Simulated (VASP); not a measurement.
## ZnO: single point with PBE

Crystal: ZnO.

```
CELL_PARAMETERS angstrom
0.00000 2.95217 5.05451
1.50245 0.00000 5.05451
1.50245 2.95217 0.00000
ATOMIC_POSITIONS crystal
Zn 0.81793 0.81793 0.18207
Zn 0.06793 0.06793 0.43207
O 0.18207 0.18207 0.81793
O 0.43207 0.43207 0.06793
```

```yaml
Program: VASP 6.6.1
Task: single point
Functional: PBE
Potentials_or_basis: VASP PAW PBE potentials, release 64 (Zn, O)
Cutoff: 520 eV
k_mesh: 14 × 14 × 14
Occupations: gaussian, width 0.02 eV
Spin: no spin polarisation
Dipole_correction: no
Further_INCAR_settings: ALGO = Normal; EDIFF = 1e-06; NBANDS = 26
```

```json
{"Pressure": "1.0 GPa", "Largest force": "0.004 eV/Å", "Band gap on the k mesh": "0.49 eV, direct"}
```

Forces in eV/Å, atoms in the order of the input:
```
Zn   0.000  0.000  0.004
Zn   0.000  0.000  0.004
O    0.000  0.000 -0.004
O    0.000  0.000 -0.004
```

Stress tensor (GPa, compression positive):
```
1.01 0.00 0.00
0.00 0.78 0.00
0.00 0.00 1.11
```

Levels at points of the mesh, in eV from the valence-band top:
```
           k point  band 15  band 16  band 17  band 18  band 19  band 20  band 21  band 22
(0.00, 0.00, 0.00)    -0.93    -0.52    -0.46     0.00     0.49     5.47     8.18    12.72
(0.50, 0.00, 0.00)    -2.39    -1.71    -1.20    -0.75     5.41     5.82     7.07     8.80
(0.50, 0.50, 0.00)    -1.19    -1.19    -0.45    -0.45     3.40     3.40    10.88    10.88
(0.50, 0.00, 0.50)    -2.57    -2.57    -0.80    -0.80     5.77     5.77     8.32     8.32
(0.00, 0.50, 0.50)    -1.42    -1.42    -0.72    -0.72     4.75     4.75     8.13     8.13
```

Run time: 7.8 min on 1 thread of Intel(R) Xeon(R) 6975P-C (Granite Rapids), on a shared host, peak memory 0.53 GiB.

A k mesh can miss the band edges.
